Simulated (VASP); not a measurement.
# Cd2O in VASP: notebook

Cd2O is run at these levels: PBE; tasks: single point, relaxation of cell and atoms.

Program: VASP 6.6.1. These are calculated values, not measurements. Logs are shortened: lines on timing, memory, paths and dates and some standing lists are left out, and cuts for length are marked.

### Step 1. The cell of the first run

The structure is cubic, space group Fm-3m (No. 225). Conventional cell: a = 5.970 Å, b = 5.970 Å, c = 5.970 Å, α = 90.00°, β = 90.00°, γ = 90.00°. Cd (site symmetry -43m) has 4 O at 2.59 Å and 6 Cd at 2.99 Å within 3.4 Å. Within 3.4 Å of O (site symmetry m-3m) lie 8 Cd at 2.59 Å.

The cell was generated, and may not be a known phase.

### Step 2. Single point, PBE

The input, INCAR:

```
ALGO = Normal ; EDIFF = 1E-6
ENCUT = 600 ; GGA = PE
GGA_COMPAT = False ; ISIF = 2
ISMEAR = 0 ; LASPH = True
LCHARG = True ; LELF = True
LREAL = False ; LVHAR = True
LWAVE = False ; NBANDS = 22
NELM = 120 ; PREC = Accurate
SIGMA = 0.2
```

The input, KPOINTS:

```
k-points
0
Gamma
  6 6 6
```

The input, POSCAR:

```
Cd2O
1.0
    0.0000000000      2.9851256245      2.9851256245
    2.9851256245      0.0000000000      2.9851256245
    2.9851256245      2.9851256245      0.0000000000
Cd O
2 1
Direct
    0.2500000000      0.2500000000      0.2500000000
    0.7500000000      0.7500000000      0.7500000000
    0.0000000000      0.0000000000      0.0000000000
```

Potentials or basis: VASP PAW PBE potentials, release 64 (Cd, O).

The run is started by

```
$ cat potpaw_PBE.64/Cd/POTCAR potpaw_PBE.64/O/POTCAR > POTCAR
$ mpirun -np 1 vasp_std > vasp.out
```

OUTCAR:

```text
EDIFF = 1E-6
   ENCUT = 600
   GGA = PE
   ISIF = 2
   ISMEAR = 0
   LASPH = True
   LREAL = False
   NELM = 120
   PREC = Accurate

 ion  position               nearest neighbor table
   1  0.250  0.250  0.250-   3 2.59   3 2.59   3 2.59   3 2.59   2 2.99   2 2.99   2 2.99   2 2.99
                             2 2.99   2 2.99
   2  0.750  0.750  0.750-   3 2.59   3 2.59   3 2.59   3 2.59   1 2.99   1 2.99   1 2.99   1 2.99
                             1 2.99   1 2.99
   3  0.000  0.000  0.000-   2 2.59   2 2.59   2 2.59   1 2.59   2 2.59   1 2.59   1 2.59   1 2.59

  LATTYP: Found a face centered cubic cell.
 ALAT       =     5.9702512490

  Lattice vectors:

 A1 = (   0.0000000000,   2.9851256245,   2.9851256245)
 A2 = (   2.9851256245,   0.0000000000,   2.9851256245)
 A3 = (   2.9851256245,   2.9851256245,   0.0000000000)

Analysis of symmetry for initial positions (statically):
=====================================================================
 Subroutine PRICEL returns:
 Original cell was already a primitive cell.

 Routine SETGRP: Setting up the symmetry group for a
 face centered cubic supercell.

 Subroutine GETGRP returns: Found 48 space group operations
 (whereof 48 operations were pure point group operations)
 out of a pool of 48 trial point group operations.

The static configuration has the point symmetry O_h .

Analysis of symmetry for dynamics (positions and initial velocities):
=====================================================================
 Subroutine PRICEL returns:
 Original cell was already a primitive cell.

 Routine SETGRP: Setting up the symmetry group for a
 face centered cubic supercell.

 Subroutine GETGRP returns: Found 48 space group operations
 (whereof 48 operations were pure point group operations)
 out of a pool of 48 trial point group operations.

The dynamic configuration has the point symmetry O_h .

 Subroutine INISYM returns: Found 48 space group operations
 (whereof 48 operations are pure point group operations),
 and found     1 'primitive' translations

----------------------------------------------------------------------------------------

                                     Primitive cell
[... 77 lines left out ...]
   ICHARG =      2    charge: 1-file 2-atom 10-const
   ISPIN  =      1    spin polarized calculation?
   LNONCOLLINEAR =      F non collinear calculations
   LSORBIT =      F    spin-orbit coupling
   LASPH  =      T    aspherical Exc in radial PAW
   ENCUT  =  600.0 eV  44.10 Ry    6.64 a.u.   8.43  8.43  8.43*2*pi/ulx,y,z
   NELM   =    120;   NELMIN=  2; NELMDL= -5     # of ELM steps
   EDIFF  = 0.1E-05   stopping-criterion for ELM
   LREAL  =      F    real-space projection
   EDIFFG = 0.1E-04   stopping-criterion for IOM
   NSW    =      0    number of steps for IOM
   IBRION =     -1    ionic relax: 0-MD 1-quasi-New 2-CG
   NFREE  =      0    steps in history (QN), initial steepest desc. (CG)
   ISIF   =      2    stress and relaxation
   ISYM   =      2    0-nonsym 1-usesym 2-fastsym
   POTIM  = 0.5000    time-step for ionic-motion
   TEBEG  =    0.0;   TEEND  =   0.0 temperature during run
   PSTRESS=    0.0 pullay stress
   NELECT =      30.0000    total number of electrons
   NUPDOWN=      -1.0000    fix difference up-down
   EMIN   =  10.00;   EMAX   =-10.00  energy-range for DOS
   EFERMI =   0.00;   METHOD = LEGACY
   ISMEAR =     0;   SIGMA  =   0.20  broadening in eV -4-tet -1-fermi 0-gaus
   EFERMI_NEDOS =   21; number of points for ismear=-14 and -15
   IALGO  =     38    algorithm
   IMIX   =      4    mixing-type and parameters
     AMIX     =   0.40;   BMIX     =  1.00
     AMIX_MAG =   1.60;   BMIX_MAG =  1.00
  volume/ion in A,a.u.               =      17.73       119.67
  Fermi-wavevector in a.u.,A,eV,Ry     =   1.352517  2.555886 24.889157  1.829301
  Thomas-Fermi vector in A             =   2.479849
   LORBIT       =      0    0 simple, 1 ext, 2 COOP (PROOUT), +10 PAW based schemes
   GGA     = PE    functional components
   LHFCALC =     F    Hartree Fock is set to
   AEXX    =    0.0000 exact exchange contribution
   IVDW    =     0    specifies the selected vdW correction
   LEPSILON=     F    determine dielectric tensor
   LRPA    =     F    only Hartree local field effects (RPA)
 non-spin polarized calculation
 Gauss-broadening in eV      SIGMA  =   0.20
  energy-cutoff  :      600.00
  volume of cell :       53.20
 maximum number of plane-waves:      1807
 NGX is ok and might be reduce to    36

 number of electron      30.0000004 magnetization

 Free energy of the ion-electron system (eV)
  ---------------------------------------------------
  ext. energy  EPLUGINS =         0.00000000
  ---------------------------------------------------
  free energy    TOTEN  =        -7.23123154 eV

  energy without entropy =       -7.21691870  energy(sigma->0) =       -7.22407512

 E-fermi :   3.2483     XC(G=0): -10.8059

 val. band max:        3.1822336913   @ k =  -0.3333   0.5000   0.1667
 cond. band min:       3.3226749974   @ k =   0.5000   0.0000   0.0000
 fundamental gap:      0.1404413061
 Fermi energy:         3.2482581831

 k-point     1 :       0.0000    0.0000    0.0000
  band No.  band energies     occupation
      1     -15.4972      2.00000
      2      -7.0151      2.00000
      3      -7.0151      2.00000
      4      -6.8768      2.00000
      5      -6.8768      2.00000
      6      -6.8768      2.00000
[... 389 lines left out ...]
     21      13.0588      0.00000
     22      15.4817      0.00000

------------------------ aborting loop because EDIFF is reached ----------------------------------------

  FORCE on cell =-STRESS in cart. coord.  units (eV):
  Direction    XX          YY          ZZ          XY          YZ          ZX
  --------------------------------------------------------------------------------------
  -------------------------------------------------------------------------------------
  Total        0.0676971      0.0676971      0.0676971     -0.0000000      0.0000000      0.0000000
  in kB        2.0387456      2.0387456      2.0387456     -0.0000000      0.0000000      0.0000000
  external PRESSURE =       2.0387456 kB  Pullay stress =       0.0000000 kB

 VOLUME and BASIS-vectors are now :
 -----------------------------------------------------------------------------
  energy-cutoff  :      600.00
  volume of cell :       53.20
      direct lattice vectors                 reciprocal lattice vectors
     0.000000000  2.985125625  2.985125625    -0.167497138  0.167497138  0.167497138
     2.985125625  0.000000000  2.985125625     0.167497138 -0.167497138  0.167497138
     2.985125625  2.985125625  0.000000000     0.167497138  0.167497138 -0.167497138

 POSITION                                       TOTAL-FORCE (eV/Angst)
 -----------------------------------------------------------------------------------
      1.49256      1.49256      1.49256        -0.000000     -0.000000      0.000000
      4.47769      4.47769      4.47769         0.000000      0.000000     -0.000000
      0.00000      0.00000      0.00000         0.000000      0.000000     -0.000000
 -----------------------------------------------------------------------------------
    total drift:                                0.000000      0.000000      0.000000

  FREE ENERGIE OF THE ION-ELECTRON SYSTEM (eV)
  ---------------------------------------------------
  free  energy   TOTEN  =        -7.2312315447 eV

  energy  without entropy=       -7.2169186952  energy(sigma->0) =       -7.22407512
```

Run time: 36 s. Hardware: 1 thread of Intel Xeon 8481C, shared host; peak memory 0.2 GiB.

Results:

- Free energy: -7.2312 eV
- Pressure: 0.2 GPa
- Band gap on the k mesh: 0.14 eV (least direct gap 0.65 eV)

Levels at points of the mesh, in eV from the valence-band top:
```
           k point  band 11  band 12  band 13  band 14  band 15  band 16  band 17  band 18  band 19  band 20
(0.00, 0.00, 0.00)    -8.47    -6.24    -3.32    -3.32    -3.32     3.57     3.57     3.57     6.39     8.86
(0.50, 0.00, 0.00)    -9.08    -6.77    -3.66    -3.66    -3.04     0.14     4.60     4.60     6.14     7.52
(0.50, 0.50, 0.00)    -8.49    -5.72    -4.60    -4.60    -1.06     0.66     0.89     3.62     3.62     8.49
```

### Step 3. Relaxation of cell and atoms, PBE

This run uses another cell than the first one, of 18.26 Å³/atom.

The input, INCAR:

```
SYSTEM = Cd2O
  PREC = Accurate
  ENCUT = 600
  EDIFF = 1E-7
  ISMEAR = 0
  SIGMA = 0.2
  LREAL = .FALSE.
  LASPH = .TRUE.
  NELM = 120
  ALGO = Normal
  ISIF = 3
  LWAVE = .FALSE.
  LCHARG = .FALSE.
  GGA = PE
  IBRION = 2
  NSW = 36
  EDIFFG = -0.08
  GGA_COMPAT = .FALSE.
  NELMIN = 4
```

The input, KPOINTS:

```
regular mesh
0
G
  6 6 6
  0 0 0
```

The input, POSCAR:

```
Cd2O
1.0
    0.0000000000      3.0143851100      3.0143851100
    3.0143851100      0.0000000000      3.0143851100
    3.0143851100      3.0143851100      0.0000000000
Cd O
2 1
Direct
    0.2500000000      0.2500000000      0.2500000000
    0.7500000000      0.7500000000      0.7500000000
    0.0000000000      0.0000000000      0.0000000000
```

Potentials or basis: VASP PAW PBE potentials, release 64 (Cd, O).

The run is started by

```
$ cat potpaw_PBE.64/Cd/POTCAR potpaw_PBE.64/O/POTCAR > POTCAR
$ mpirun -np 1 vasp_std > vasp.out
```

Wall time 39 s (1 thread of Intel Xeon 8481C, shared host); peak memory 0.22 GiB.

Results (log left out):

```yaml
Free_energy: -7.2331 eV
Relaxed_volume: 17.72 Å³/atom
Relaxed_cell: a = 4.220 Å, b = 4.220 Å, c = 4.220 Å, α = 60.00°, β = 60.00°, γ = 60.00°
Space_group_after_relaxing_to_0.1_Å: Fm-3m (No. 225)
Energy_gained_by_relaxing: 2.7 meV/atom
Ionic_steps: 2
Pressure_after_relaxing: 0.3 GPa
Band_gap_on_the_k_mesh: 0.14 eV (least direct gap 0.65 eV)
```

Step by step:
```tsv
step	energy change (eV)	largest force (eV/Å)	pressure (GPa)	volume (Å³)
1	0.0000	0.0000	-1.82	54.78
2	-0.0082	0.0000	0.28	53.15
```

Final structure:
```
Cd O
1.0
     0.00000    2.98415    2.98415
     2.98415    0.00000    2.98415
     2.98415    2.98415    0.00000
Cd O
2 1
Direct
  0.25000 0.25000 0.25000
  0.75000 0.75000 0.75000
  0.00000 0.00000 0.00000
```

Levels at points of the mesh, in eV from the valence-band top:
```tsv
k point	band 13	band 14	band 15	band 16	band 17	band 18
(0.00, 0.00, 0.00)	-3.33	-3.33	-3.33	3.58	3.58	3.58
(0.50, 0.00, 0.00)	-3.67	-3.67	-3.04	0.14	4.60	4.60
(0.50, 0.50, 0.00)	-4.61	-4.61	-1.06	0.67	0.90	3.62
```

A k mesh can miss the band edges.

### Step 4. Single point, PBE

This run uses another cell than the first one, of 17.66 Å³/atom.

The input, INCAR:

```
SYSTEM = Cd2O
PREC = Accurate ; ENCUT = 600
EDIFF = 1E-6 ; ISMEAR = 0
SIGMA = 0.2 ; LREAL = .FALSE.
LASPH = .TRUE. ; NELM = 120
ALGO = Normal ; ISIF = 2
LWAVE = .FALSE. ; LCHARG = .TRUE.
GGA = PE ; LELF = .TRUE.
LVHAR = .TRUE. ; NBANDS = 22
GGA_COMPAT = .FALSE.
```

The input, KPOINTS:

```
Automatic mesh
0
G
  6 6 6
  0 0 0
```

The input, POSCAR:

```
Cd2O
1.0
   -2.1133738884      2.1133738884      2.9656589537
    2.1133738884     -2.1133738884      2.9656589537
    2.1133738884      2.1133738884     -2.9656589537
Cd O
2 1
Direct
    0.7500000000      0.2500000000      0.5000000000
    0.2500000000      0.7500000000      0.5000000000
    0.0000000000      0.0000000000      0.0000000000
```

The run is started by

```
$ cat potpaw_PBE.64/Cd/POTCAR potpaw_PBE.64/O/POTCAR > POTCAR
$ mpirun -np 1 vasp_std > vasp.out
```

It took 50 s on 1 thread of Intel Xeon 8481C, shared host; peak memory 0.22 GiB.

The run converged. Its results:

```
Free energy            : -7.2300 eV
Pressure               : 0.5 GPa
Band gap on the k mesh : 0.13 eV (least direct gap 0.62 eV)
```

Stress tensor (GPa, compression positive):
```
0.36 0.00 0.00
0.00 0.36 0.00
0.00 0.00 0.85
```

Levels at points of the mesh, in eV from the valence-band top:
| k point | band 11 | band 12 | band 13 | band 14 | band 15 | band 16 | band 17 | band 18 | band 19 | band 20 |
| --- | --- | --- | --- | --- | --- | --- | --- | --- | --- | --- |
| (0.00, 0.00, 0.00) | -8.47 | -6.26 | -3.35 | -3.35 | -3.33 | 3.52 | 3.59 | 3.59 | 6.43 | 8.82 |
| (0.50, 0.00, 0.00) | -9.10 | -6.81 | -3.69 | -3.68 | -3.06 | 0.13 | 4.56 | 4.64 | 6.14 | 7.52 |
| (0.50, 0.50, 0.00) | -8.50 | -5.77 | -4.63 | -4.63 | -1.08 | 0.64 | 0.94 | 3.57 | 3.68 | 8.51 |
| (0.50, 0.50, 0.50) | -8.52 | -5.70 | -4.65 | -4.65 | -1.09 | 0.71 | 0.82 | 3.60 | 3.60 | 8.47 |

### Step 5. The runs side by side

| task | cell | gap on the mesh (eV) | pressure (GPa) |
| --- | --- | --- | --- |
| single point | a = 4.222 Å, angles 60.0°, 3 atoms, atomic positions A | 0.14 | 0.2 |
| relaxation of cell and atoms | relaxed from a = 4.263 Å, angles 60.0°, 3 atoms, atomic positions A | 0.14 | 0.3 |
| single point | a = 4.210 Å, angles 119.7, 119.7, 90.4°, 3 atoms, atomic positions B | 0.13 | 0.5 |

Alike in all rows: level PBE; potentials or basis VASP PAW PBE potentials, release 64 (Cd, O); no spin polarisation; k mesh 6 × 6 × 6; cutoff (eV) 600; smearing gaussian 0.2 eV.

Absolute energies hang on the potentials; compare differences alone.
